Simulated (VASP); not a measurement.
Set up this calculation in VASP 6.6.1, as the native input.

* Task: single point
* Functional: r2SCAN
* Potentials or basis: VASP PAW PBE potentials, release 64 (C, Be)
* Cutoff: 660 eV
* k mesh: 4 × 4 × 4
* Occupations: gaussian, width 0.01 eV
* Spin: no spin polarisation
* Dipole correction: no
* Further INCAR settings: ALGO = Normal; EDIFF = 1e-06; NBANDS = 11

Be2C:

```xyz
3
Lattice="0.0000 2.1605 2.1605 2.1605 0.0000 2.1605 2.1605 2.1605 0.0000" Properties=species:S:1:pos:R:3 pbc="T T T"
C     0.0000    0.0000    0.0000
Be    1.0802    1.0802    1.0802
Be    3.2407    3.2407    3.2407
```

The input as run:

POSCAR

```
Be2C
1.0
    0.0000000000      2.1604856385      2.1604856385
    2.1604856385      0.0000000000      2.1604856385
    2.1604856385      2.1604856385      0.0000000000
C Be
1 2
Direct
    0.0000000000      0.0000000000      0.0000000000
    0.2500000000      0.2500000000      0.2500000000
    0.7500000000      0.7500000000      0.7500000000
```

INCAR.step1

```
SYSTEM = Be2C
ALGO = Normal
EDIFF = 1E-5
ENCUT = 660
GGA = PE
GGA_COMPAT = .False.
ISMEAR = 0
LASPH = .True.
LCHARG = .False.
LREAL = .False.
LWAVE = .True.
NBANDS = 11
NELM = 120
PREC = Accurate
SIGMA = 0.01
```

INCAR.step2

```
SYSTEM = Be2C
ALGO = Normal
EDIFF = 1E-6
ENCUT = 660
GGA_COMPAT = .False.
ISIF = 2
ISMEAR = 0
ISTART = 1
LASPH = .True.
LCHARG = .False.
LMIXTAU = .True.
LREAL = .False.
LWAVE = .False.
METAGGA = R2SCAN
NBANDS = 11
NELM = 120
PREC = Accurate
SIGMA = 0.01
```

KPOINTS

```
k-points
0
Gamma
  4 4 4
  0 0 0
```

Potentials or basis: VASP PAW PBE potentials, release 64 (C, Be).

The run is started by

```bash
$ cat potpaw_PBE.64/C/POTCAR potpaw_PBE.64/Be/POTCAR > POTCAR
$ cp INCAR.step1 INCAR
$ mpirun -np 1 vasp_std > vasp.out
$ cp INCAR.step2 INCAR
$ mpirun -np 1 vasp_std > vasp.out
```

It gave:

- Pressure: 0.9 GPa
- Band gap on the k mesh: 1.50 eV (least direct gap 4.60 eV)

Caveat: the k points lie up to 0.63 Å⁻¹ apart; the PAW data sets were made with another functional, which shifts forces and pressure a little.

Wall time 19 s on 1 thread of AMD EPYC 7R43 64-Core Processor (Zen 3) (shared host), peak memory 0.12 GiB.
